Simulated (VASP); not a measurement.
Runs of VASP 6.6.1 on CuO. The structure is that of space group Cm (No. 8), or close to it. The cells are those of the table. 

| task | level | potentials or basis | cell | k mesh | cutoff (eV) | gap on the mesh (eV) | pressure (GPa) | relaxed volume (Å³/atom) | largest force (eV/Å) |
| --- | --- | --- | --- | --- | --- | --- | --- | --- | --- |
| relaxation of cell and atoms | PBE | VASP PAW PBE potentials, release 64 (Cu, O) | relaxed from a = 2.993, b = 2.993, c = 5.184 Å, angles 73.2, 73.2, 60.0°, 4 atoms | 10 × 10 × 6 | 600 | none | -0.1 | (a) | 0.01 |
| single point | PBE | VASP PAW PBE potentials, release 64 (Cu, O) | a = 2.953, b = 2.953, c = 5.114 Å, angles 73.2, 73.2, 60.0°, 4 atoms | 10 × 10 × 6 | 520 | none | 14.9 | - | 1.49 |
| single point | PBE | VASP PAW PBE potentials, release 64 (Cu, O) | a = 2.993, b = 2.993, c = 5.184 Å, angles 73.2, 73.2, 60.0°, 4 atoms | 4 × 4 × 2 | 520 | none | 5.7 | - | 1.28 |
| relaxation of cell and atoms | LDA | VASP PAW LDA potentials, release 64 (Cu, O) | relaxed from a = 2.993, b = 2.993, c = 5.184 Å, angles 73.2, 73.2, 60.0°, 4 atoms | 10 × 10 × 6 | 600 | none | 0.0 | 8.78 | - |

Alike in all rows: no spin polarisation; smearing fermi-dirac 0.05 eV.

Task: Estimate the missing entries.

Result: (a) 9.56.

Caveats: some runs use coarse meshes; semilocal functionals often make such compounds metallic where correlation or magnetic order opens a gap, which also shifts bond lengths; forces of over 1 eV/Å act on the atoms, so gaps and moduli don't describe the material at rest (at least some runs); the stress differs along the axes, from 11 to 21 GPa (at least some runs).

A gap of «none» marks levels without a gap at the run's occupations.

Wall time of the runs with 4 atoms in the input: PBE single point (2 runs), 11 s to 2.2 min each on one MPI rank of Intel Xeon 6975P-C (Granite Rapids); LDA cell relaxation, 14 min on one MPI rank of Intel Xeon 6975P-C (Granite Rapids); PBE cell relaxation, 48 min on one MPI rank of virtual AMD Turin. Launch command: `mpirun -np 1 vasp_std > vasp.out`. This isn't a like-for-like benchmark. The hosts were shared with other jobs.
